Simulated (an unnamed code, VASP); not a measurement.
## CoSi: VASP beside the unnamed code

```
Co Si
1.0
     4.77919    0.00000    0.00000
    -2.38959    4.13890    0.00000
     0.00000    0.00000    3.70166
Co Si
3 3
Direct
  0.00000 0.50000 0.00000
  0.50000 0.50000 0.00000
  0.50000 0.00000 0.00000
  0.66667 0.33333 0.50000
  0.33333 0.66667 0.50000
  0.00000 0.00000 0.00000
```

Alike in both runs: task relaxation of cell and atoms; functional PBEsol; k mesh 12 × 12 × 10; occupations gaussian, width 0.1 eV; no spin polarisation.

|  | VASP | unnamed code |
| --- | --- | --- |
| version | VASP 6.6.1 | unnamed code |
| potentials or method | VASP PAW PBE potentials, release 64 (Co, Si) | scalar-relativistic, plane waves, PAW |
| plane-wave cutoff (eV) | 600 | 420 |
| valence electrons in the cell | 39 | 63 |

The unnamed code gave:

- gap on the k mesh at the Fermi level, each at its own relaxed structure (eV): none
- relaxed volume (Å³/atom): 12.19
- relaxed length of the cell vector where the two differ most in proportion (Å): 3.700

Q: Estimate VASP's values.

A: gap on the k mesh at the Fermi level, each at its own relaxed structure (eV): none; relaxed volume (Å³/atom): 12.19; relaxed length of the cell vector where the two differ most in proportion (Å): 3.701.

VASP's potentials were made for PBE, not for PBEsol. A gap of «none» marks a metal or a gap that the smearing closes. VASP's potentials hold 39 valence electrons a cell and the unnamed code's 63, so a difference there can come from the potentials and not from the codes.

Time and hardware:

|  | VASP | unnamed code |
| --- | --- | --- |
| wall time | not given | 30 s |
| run on | 1 core | 2 threads |
| processor | Intel Xeon 6975P-C (Granite Rapids) | Intel Xeon Platinum 8488C (Sapphire Rapids) |
| launch command | `mpirun -np 1 vasp_std > vasp.out` | `dft run input.yaml --threads 2 --pin off --max-ram 5120MiB --backend cpu --events-out ev --progress --plain --runs-dir out` |

Each time is that of a single run on a shared host, so it is rough. The unnamed code's time covers its whole relaxation, of 4 steps. The unnamed code was a development build.
